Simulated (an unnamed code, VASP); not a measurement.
One calculation of SnSe, two programs

File INCAR:

```
SYSTEM = SnSe
PREC = Accurate
ENCUT = 400
EDIFF = 1E-8
ISMEAR = -1
SIGMA = 0.01
LREAL = .False.
LASPH = .True.
NELM = 120
ALGO = Normal
ISIF = 2
LWAVE = .False.
LCHARG = .False.
GGA = PS
LEFG = .True.
NBANDS = 17
GGA_COMPAT = .False.
```

File KPOINTS:

```
Automatic mesh
0
Gamma
  7 7 7
  0 0 0
```

Contents of POSCAR:

```
SnSe
1.0
    0.0000000000      3.0401000000      3.0100000000
    3.0401000000      0.0000000000      3.0100000000
    3.0401000000      3.0401000000      0.0000000000
Sn Se
1 1
Direct
    0.0000000000      0.0000000000      0.0000000000
    0.5000000000      0.5000000000      0.5000000000
```

Input for the unnamed code:

```yaml
crystal:
  lattice:
    - [0.0, 3.0401, 3.01]
    - [3.0401, 0.0, 3.01]
    - [3.0401, 3.0401, 0.0]
  atoms:
    - { symbol: Sn, position: [0.0, 0.0, 0.0] }
    - { symbol: Se, position: [0.5, 0.5, 0.5] }
kpoints:
  mp_grid: { grid: [7, 7, 7] }
scf:
  occupations: { method: fermi_dirac, width: 0.01 }
hamiltonian:
  xc: pbesol
  pseudopotentials: { kind: all_electron, datasets: crystal }
output:
  forces: true
  stress: true
  eigenvalues: true
  efg: { contact_densities: true }
```

Change from the starting cell: equal xx and yy strain of +1 %, crystal datasets.

Alike in both runs: task electric field gradients; functional PBEsol; k mesh 7 × 7 × 7; occupations fermi-dirac, width 0.01 eV; no spin polarisation.

|  | VASP | unnamed code |
| --- | --- | --- |
| version | VASP 6.6.1 | unnamed code |
| potentials or method | VASP PAW PBE potentials, release 64 (Sn_d, Se), cutoff 400 eV | all-electron PAW with datasets made for the crystal, scalar-relativistic |

```csv
,VASP,unnamed code,unnamed code less VASP
gap on the k mesh at the Fermi level (eV),0.74,0.74,+0.002
pressure (GPa),-2.8,-2.8,+0.01
"traceless stress, the component that is largest in VASP (GPa)",0.70,0.70,-0.006
size of Vzz on the site where it differs most (V/Å²),13.5,14.1,+0.62
```

VASP's potentials were made for PBE, not for PBEsol. The unnamed code ran all-electron here, and VASP with PAW potentials.

Cost of the runs:

|  | unnamed code | VASP |
| --- | --- | --- |
| wall time | 4.2 s | not given |
| run on | 1 thread | 1 core |
| processor | Arm Neoverse V2 | Intel Xeon 8259CL |
| launch command | `dft run input.yaml --threads 1 --pin off --max-ram 3072MiB --backend cpu --events-out ev --progress --plain --runs-dir out` | `mpirun -np 1 vasp_std > vasp.out` |

Each time is that of a single run on a host shared with other jobs, which can slow it. A run may also have computed things that aren't shown. The unnamed code was a development build.
